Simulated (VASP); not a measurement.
Set up this calculation in VASP 6.6.1, as the native input.

* Task: single point
* Functional: PBE
* Potentials or basis: VASP PAW PBE potentials, release 64 (Ba_sv, H)
* Cutoff: 500 eV
* k mesh: 6 × 6 × 6
* Occupations: gaussian, width 0.02 eV
* Spin: no spin polarisation
* Dipole correction: no
* Further INCAR settings: ALGO = Normal; EDIFF = 1e-06; NBANDS = 15

The structure of BaH4 lies in POSCAR:

```
BaH4
1.0
    3.7841377485     -2.2820829433     -0.0011282488
    3.7841377485      2.2820829433     -0.0011282488
   -2.3625183764      0.0000000000      3.7212393235
Ba H
1 4
Direct
    0.0000000000      0.0000000000      0.5000000000
    0.7415912572      0.7415912572      0.7599528174
    0.2584087428      0.2584087428      0.2400471826
    0.5386548712      0.5386548712      0.9685421304
    0.4613451288      0.4613451288      0.0314578696
```

One way to write it, as run:

INCAR

```
ALGO = Normal ; EDIFF = 1E-6
ENCUT = 500 ; GGA = PE
GGA_COMPAT = False ; ISIF = 2
ISMEAR = 0 ; LASPH = True
LCHARG = True ; LELF = True
LREAL = False ; LVHAR = True
LWAVE = False ; NBANDS = 15
NELM = 120 ; PREC = Accurate
SIGMA = 0.02
```

KPOINTS

```
k-points
0
Gamma
  6 6 6
```

Potentials or basis: VASP PAW PBE potentials, release 64 (Ba_sv, H).

Run with:

```sh
$ cat potpaw_PBE.64/Ba_sv/POTCAR potpaw_PBE.64/H/POTCAR > POTCAR
$ mpirun -np 1 vasp_std > vasp.out
```

It gave:

```json
{"Pressure": "0.4 GPa", "Largest force": "0.013 eV/Å", "Band gap on the k mesh": "2.45 eV (least direct gap 2.86 eV)"}
```

Caveat: spin-orbit coupling is left out, which moves the levels of the heavy elements.

It took 45 s on 1 thread of Intel Xeon 8481C, on a shared host, peak memory 0.21 GiB.
